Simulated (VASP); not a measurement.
# LaTlCl4 in VASP: a series of runs

LaTlCl4 is run at these levels: PBE; tasks: single point.

Program: VASP 6.6.1. These are calculated values, not measurements. Logs are shortened: lines on timing, memory, paths and dates and some standing lists are left out, and cuts for length are marked.

## (1) The cell of the first run

The typed cell holds 6 atoms: a = 7.063 Å, b = 7.063 Å, c = 4.322 Å, α = 90.00°, β = 90.00°, γ = 120.00°.

The cell was generated, and may not be a known phase.

## (2) Single point, PBE

File INCAR:

```
SYSTEM = LaTlCl4
PREC = Accurate ; ENCUT = 500
EDIFF = 1E-6 ; ISMEAR = 0
SIGMA = 0.15 ; LREAL = .False.
LASPH = .True. ; NELM = 200
ALGO = Normal ; ISIF = 2
LWAVE = .False. ; LCHARG = .True.
GGA = PE ; LELF = .True.
LVHAR = .True. ; NBANDS = 35
GGA_COMPAT = .False. ; LMAXMIX = 6
```

File KPOINTS:

```
regular mesh
0
Gamma
  2 2 3
  0 0 0
```

File POSCAR:

```
LaTlCl4
1.0
    7.0631547259      0.0000000000      0.0000000000
   -3.5315773630      6.1168714235      0.0000000000
    0.0000000000      0.0000000000      4.3222869331
La Tl Cl
1 1 4
Direct
    0.0000000000      0.0000000000      0.6148967315
    0.6666666667      0.3333333333      0.6159218290
    0.8450939782      0.1549060218      0.1151522688
    0.8450939782      0.6901879565      0.1151522688
    0.3098120435      0.1549060218      0.1151522688
    0.3333333333      0.6666666667      0.6138224329
```

Potentials or basis: VASP PAW PBE potentials, release 64 (La, Tl_d, Cl).

Launch:

```console
> cat potpaw_PBE.64/La/POTCAR potpaw_PBE.64/Tl_d/POTCAR potpaw_PBE.64/Cl/POTCAR > POTCAR
> mpirun -np 1 vasp_std > vasp.out
```

OUTCAR:

```text
SYSTEM = LaTlCl4
   PREC = Accurate
   ENCUT = 500
   EDIFF = 1E-6
   ISMEAR = 0
   LREAL = .False.
   LASPH = .True.
   NELM = 200
   ISIF = 2
   GGA = PE

 ion  position               nearest neighbor table
   1  0.000  0.000  0.615-   5 2.87   4 2.87   3 2.87   5 2.88   4 2.88   3 2.88
   2  0.667  0.333  0.616-   3 3.07   5 3.07   4 3.07   3 3.07   5 3.07   4 3.07
   3  0.845  0.155  0.115-   1 2.87   1 2.88   2 3.07   2 3.07
   4  0.845  0.690  0.115-   1 2.87   1 2.88   2 3.07   2 3.07
   5  0.310  0.155  0.115-   1 2.87   1 2.88   2 3.07   2 3.07
   6  0.333  0.667  0.614-

  LATTYP: Found a hexagonal cell.
 ALAT       =     7.0631547259
 C/A-ratio  =     0.6119484991

  Lattice vectors:

 A1 = (   7.0631547259,   0.0000000000,   0.0000000000)
 A2 = (  -3.5315773630,   6.1168714235,   0.0000000000)
 A3 = (   0.0000000000,   0.0000000000,   4.3222869331)

Analysis of symmetry for initial positions (statically):
=====================================================================
 Subroutine PRICEL returns:
 Original cell was already a primitive cell.

 Routine SETGRP: Setting up the symmetry group for a
 hexagonal supercell.

 Subroutine GETGRP returns: Found  6 space group operations
 (whereof  6 operations were pure point group operations)
 out of a pool of 24 trial point group operations.

The static configuration has the point symmetry C_3v.

Analysis of symmetry for dynamics (positions and initial velocities):
=====================================================================
 Subroutine PRICEL returns:
 Original cell was already a primitive cell.

 Routine SETGRP: Setting up the symmetry group for a
 hexagonal supercell.

 Subroutine GETGRP returns: Found  6 space group operations
 (whereof  6 operations were pure point group operations)
 out of a pool of 24 trial point group operations.

The dynamic configuration has the point symmetry C_3v.

 Subroutine INISYM returns: Found  6 space group operations
 (whereof  6 operations are pure point group operations),
 and found     1 'primitive' translations

----------------------------------------------------------------------------------------

                                     Primitive cell

  volume of cell :     186.7419

  direct lattice vectors                    reciprocal lattice vectors
     7.063154726  0.000000000  0.000000000     0.141579795  0.081741133  0.000000000
    -3.531577363  6.116871424  0.000000000     0.000000000  0.163482266  0.000000000
     0.000000000  0.000000000  4.322286933     0.000000000  0.000000000  0.231359004
[... 76 lines left out ...]
   NFREE  =      0    steps in history (QN), initial steepest desc. (CG)
   ISIF   =      2    stress and relaxation
   ISYM   =      2    0-nonsym 1-usesym 2-fastsym
   POTIM  = 0.5000    time-step for ionic-motion
   TEBEG  =    0.0;   TEEND  =   0.0 temperature during run
   PSTRESS=    0.0 pullay stress
   NELECT =      52.0000    total number of electrons
   NUPDOWN=      -1.0000    fix difference up-down
   EMIN   =  10.00;   EMAX   =-10.00  energy-range for DOS
   EFERMI =   0.00;   METHOD = LEGACY
   ISMEAR =     0;   SIGMA  =   0.15  broadening in eV -4-tet -1-fermi 0-gaus
   EFERMI_NEDOS =   21; number of points for ismear=-14 and -15
   IALGO  =     38    algorithm
   IMIX   =      4    mixing-type and parameters
     AMIX     =   0.40;   BMIX     =  1.00
     AMIX_MAG =   1.60;   BMIX_MAG =  1.00
  volume/ion in A,a.u.               =      31.12       210.03
  Fermi-wavevector in a.u.,A,eV,Ry     =   1.069044  2.020199 15.549474  1.142854
  Thomas-Fermi vector in A             =   2.204711
   LORBIT       =      0    0 simple, 1 ext, 2 COOP (PROOUT), +10 PAW based schemes
   GGA     = PE    functional components
   LHFCALC =     F    Hartree Fock is set to
   AEXX    =    0.0000 exact exchange contribution
   IVDW    =     0    specifies the selected vdW correction
   LEPSILON=     F    determine dielectric tensor
   LRPA    =     F    only Hartree local field effects (RPA)
 non-spin polarized calculation
 Gauss-broadening in eV      SIGMA  =   0.15
  energy-cutoff  :      500.00
  volume of cell :      186.74
 maximum number of plane-waves:      4744
 NGX is ok and might be reduce to    54

 number of electron      52.0000001 magnetization

 Free energy of the ion-electron system (eV)
  ---------------------------------------------------
  ext. energy  EPLUGINS =         0.00000000
  ---------------------------------------------------
  free energy    TOTEN  =       -24.13269904 eV

  energy without entropy =      -24.13269904  energy(sigma->0) =      -24.13269904

 E-fermi :   3.2382     XC(G=0):  -8.2480

 val. band max:        2.6136651843   @ k =   0.0000   0.0000   0.0000
 cond. band min:       3.8775843443   @ k =   0.5000   0.0000   0.0000
 fundamental gap:      1.2639191600
 Fermi energy:         3.2382473173

 k-point     1 :       0.0000    0.0000    0.0000
  band No.  band energies     occupation
      1     -30.8187      2.00000
      2     -14.7979      2.00000
      3     -14.7979      2.00000
      4     -14.3897      2.00000
      5     -13.0915      2.00000
      6     -12.1982      2.00000
[... 141 lines left out ...]
     34       5.0109      0.00000
     35       5.2685      0.00000

------------------------ aborting loop because EDIFF is reached ----------------------------------------

  FORCE on cell =-STRESS in cart. coord.  units (eV):
  Direction    XX          YY          ZZ          XY          YZ          ZX
  --------------------------------------------------------------------------------------
  -------------------------------------------------------------------------------------
  Total        0.4441936      0.4441936     -0.2499715     -0.0000000      0.0000000      0.0000000
  in kB        3.8110201      3.8110201     -2.1446647     -0.0000000      0.0000000      0.0000000
  external PRESSURE =       1.8257918 kB  Pullay stress =       0.0000000 kB

 VOLUME and BASIS-vectors are now :
 -----------------------------------------------------------------------------
  energy-cutoff  :      500.00
  volume of cell :      186.74
      direct lattice vectors                 reciprocal lattice vectors
     7.063154726  0.000000000  0.000000000     0.141579795  0.081741133  0.000000000
    -3.531577363  6.116871424  0.000000000     0.000000000  0.163482266  0.000000000
     0.000000000  0.000000000  4.322286933     0.000000000  0.000000000  0.231359004

 POSITION                                       TOTAL-FORCE (eV/Angst)
 -----------------------------------------------------------------------------------
      0.00000      0.00000      2.65776        -0.000000     -0.000000      0.003747
      3.53158      2.03896      2.66219        -0.000000     -0.000000     -0.007071
      5.42197      0.94754      0.49772         0.071315     -0.041174     -0.000247
      3.53158      4.22179      0.49772        -0.000000      0.082347     -0.000247
      1.64119      0.94754      0.49772        -0.071315     -0.041174     -0.000247
     -0.00000      4.07791      2.65312        -0.000000     -0.000000      0.004065
 -----------------------------------------------------------------------------------
    total drift:                                0.000001     -0.000001     -0.000281

  FREE ENERGIE OF THE ION-ELECTRON SYSTEM (eV)
  ---------------------------------------------------
  free  energy   TOTEN  =       -24.1326990416 eV

  energy  without entropy=      -24.1326990408  energy(sigma->0) =      -24.13269904
```

OSZICAR:

```text
N       E                     dE             d eps       ncg     rms          rms(c)
DAV:   1     0.545744759404E+03    0.54574E+03   -0.20642E+04   280   0.163E+03
DAV:   2     0.861839004039E+02   -0.45956E+03   -0.41752E+03   321   0.361E+02
DAV:   3    -0.156237319097E+02   -0.10181E+03   -0.95944E+02   381   0.156E+02
DAV:   4    -0.250338079017E+02   -0.94101E+01   -0.93407E+01   416   0.449E+01
DAV:   5    -0.255515916807E+02   -0.51778E+00   -0.51726E+00   480   0.920E+00    0.707E+00
DAV:   6    -0.242646599200E+02    0.12869E+01   -0.31761E+00   352   0.796E+00    0.435E+00
DAV:   7    -0.241422959965E+02    0.12236E+00   -0.12417E+00   424   0.421E+00    0.249E+00
DAV:   8    -0.241396828609E+02    0.26131E-02   -0.21644E-01   424   0.321E+00    0.673E-01
DAV:   9    -0.241315845669E+02    0.80983E-02   -0.53508E-02   448   0.130E+00    0.282E-01
DAV:  10    -0.241323848854E+02   -0.80032E-03   -0.62448E-03   392   0.405E-01    0.160E-01
DAV:  11    -0.241326392703E+02   -0.25438E-03   -0.11768E-03   416   0.162E-01    0.499E-02
DAV:  12    -0.241326962433E+02   -0.56973E-04   -0.59752E-04   504   0.178E-01    0.326E-02
DAV:  13    -0.241326909115E+02    0.53318E-05   -0.74566E-05   456   0.658E-02    0.981E-03
DAV:  14    -0.241326969991E+02   -0.60876E-05   -0.20222E-05   472   0.232E-02    0.601E-03
DAV:  15    -0.241326990072E+02   -0.20080E-05   -0.45676E-06   360   0.160E-02    0.221E-03
DAV:  16    -0.241326990416E+02   -0.34401E-07   -0.58788E-07   189   0.638E-03
   1 F= -.24132699E+02 E0= -.24132699E+02  d E =-.740800E-09
```

stdout:

```text
POSCAR found type information on POSCAR LaTlCl
 POSCAR found :  3 types and       6 ions
 scaLAPACK will be used
 LDA part: xc-table for (Slater+PW92), standard interpolation
 POSCAR, INCAR and KPOINTS ok, starting setup
 FFT: planning ... GRIDC
 FFT: planning ... GRID_SOFT
 FFT: planning ... GRID
 WAVECAR not read
 entering main loop
```

Run time: 54 s. Hardware: 1 thread of Intel Xeon 8481C, shared host; peak memory 0.3 GiB.

Results:

```
Free energy            : -24.1327 eV
Pressure               : 0.2 GPa
Largest force          : 0.082 eV/Å
Band gap on the k mesh : 1.26 eV (least direct gap 1.29 eV)
```

Forces on the atoms (eV/Å):
```
La   0.000  0.000  0.004
Tl   0.000  0.000 -0.007
Cl   0.071 -0.041  0.000
Cl   0.000  0.082  0.000
Cl  -0.071 -0.041  0.000
Cl   0.000  0.000  0.004
```

Stress tensor (GPa, compression positive):
```
 0.38  0.00  0.00
 0.00  0.38  0.00
 0.00  0.00 -0.21
```

Levels at points of the mesh, in eV from the valence-band top:
```
           k point  band 24  band 25  band 26  band 27  band 28  band 29
(0.00, 0.00, 0.00)    -0.68    -0.68     0.00     1.30     1.40     1.43
(0.50, 0.00, 0.00)    -0.87    -0.71    -0.03     1.26     1.39     1.43
```

Caveat: the k points lie up to 0.51 Å⁻¹ apart; spin-orbit coupling is left out, which moves the levels of the heavy elements.

## (3) Single point, PBE

This run uses another cell than the first one, of 27.56 Å³/atom.

File INCAR:

```
  PREC = Accurate
  ENCUT = 500
  EDIFF = 1E-6
  ISMEAR = 0
  SIGMA = 0.15
  LREAL = False
  LASPH = True
  NELM = 200
  ALGO = Normal
  ISIF = 2
  LWAVE = False
  LCHARG = False
  GGA = PE
  NBANDS = 35
  GGA_COMPAT = False
  LMAXMIX = 6
```

File KPOINTS:

```
Automatic mesh
0
Gamma
  2 2 3
```

File POSCAR:

```
LaTlCl4
1.0
    6.1496009155      0.0000000027      0.0000000000
   -3.0748004601      5.3257106146      0.0000000000
    0.0000000000      0.0000000000      5.0485127730
La Tl Cl
1 1 4
Direct
    0.6666666667      0.3333333333      0.0000000000
    0.0000000000      0.0000000000      0.0000000000
    0.3333333333      0.6666666667      0.0000000000
    0.6715248720      0.8357624360      0.5000000000
    0.1642375640      0.8357624360      0.5000000000
    0.1642375640      0.3284751280      0.5000000000
```

Potentials or basis: VASP PAW PBE potentials, release 64 (La, Tl_d, Cl).

Launch:

```console
> cat potpaw_PBE.64/La/POTCAR potpaw_PBE.64/Tl_d/POTCAR potpaw_PBE.64/Cl/POTCAR > POTCAR
> mpirun -np 1 vasp_std > vasp.out
```

OUTCAR:

```text
PREC = Accurate
   ENCUT = 500
   EDIFF = 1E-6
   ISMEAR = 0
   LREAL = False
   LASPH = True
   NELM = 200
   ISIF = 2
   GGA = PE

 ion  position               nearest neighbor table
   1  0.667  0.333  0.000-   2 3.55   2 3.55   2 3.55
   2  0.000  0.000  0.000-   6 3.07   6 3.07   4 3.07   4 3.07   5 3.07   5 3.07   1 3.55   1 3.55
                             1 3.55
   3  0.333  0.667  0.000-
   4  0.672  0.836  0.500-   2 3.07   2 3.07
   5  0.164  0.836  0.500-   2 3.07   2 3.07
   6  0.164  0.328  0.500-   2 3.07   2 3.07

[... 336 lines left out ...]
  -------------------------------------------------------------------------------------
  Total       -0.3254782     -0.3254782      0.2527222      0.0000000      0.0000000      0.0000000
  in kB       -3.1538752     -3.1538752      2.4488718      0.0000000      0.0000000      0.0000000
  external PRESSURE =      -1.2862928 kB  Pullay stress =       0.0000000 kB

 VOLUME and BASIS-vectors are now :
 -----------------------------------------------------------------------------
  energy-cutoff  :      500.00
  volume of cell :      165.34
      direct lattice vectors                 reciprocal lattice vectors
     6.149600915  0.000000003  0.000000000     0.162612178  0.093884185  0.000000000
    -3.074800460  5.325710615  0.000000000    -0.000000000  0.187768370  0.000000000
     0.000000000  0.000000000  5.048512773     0.000000000  0.000000000  0.198078136

 POSITION                                       TOTAL-FORCE (eV/Angst)
 -----------------------------------------------------------------------------------
      3.07480      1.77524      0.00000         0.000000      0.000000     -0.000000
      0.00000      0.00000      0.00000         0.000000      0.000000     -0.000000
     -0.00000      3.55047      0.00000         0.000000      0.000000     -0.000000
      1.55981      4.45103      2.52426         0.016104      0.009298      0.000000
     -1.55981      4.45103      2.52426        -0.016104      0.009298      0.000000
     -0.00000      1.74936      2.52426         0.000000     -0.018596     -0.000000
 -----------------------------------------------------------------------------------
    total drift:                                0.000000     -0.000000      0.000000

  FREE ENERGIE OF THE ION-ELECTRON SYSTEM (eV)
  ---------------------------------------------------
  free  energy   TOTEN  =       -17.7769809710 eV

  energy  without entropy=      -17.6996546047  energy(sigma->0) =      -17.73831779
```

It took 83 s on 1 thread of Intel Xeon 8481C, shared host; peak memory 0.31 GiB.

What came out:

```yaml
Free_energy: -17.7770 eV
Pressure: -0.1 GPa
Largest_force: 0.019 eV/Å
Band_gap_on_the_k_mesh: 0.19 eV (least direct gap 0.27 eV)
```

Forces in eV/Å, atoms in the order of the input:
```
La   0.000  0.000  0.000
Tl   0.000  0.000  0.000
Cl   0.000  0.000  0.000
Cl   0.016  0.009  0.000
Cl  -0.016  0.009  0.000
Cl   0.000 -0.019  0.000
```

Caveat: the k points lie up to 0.59 Å⁻¹ apart; spin-orbit coupling is left out, which moves the levels of the heavy elements. A k mesh can miss the band edges.
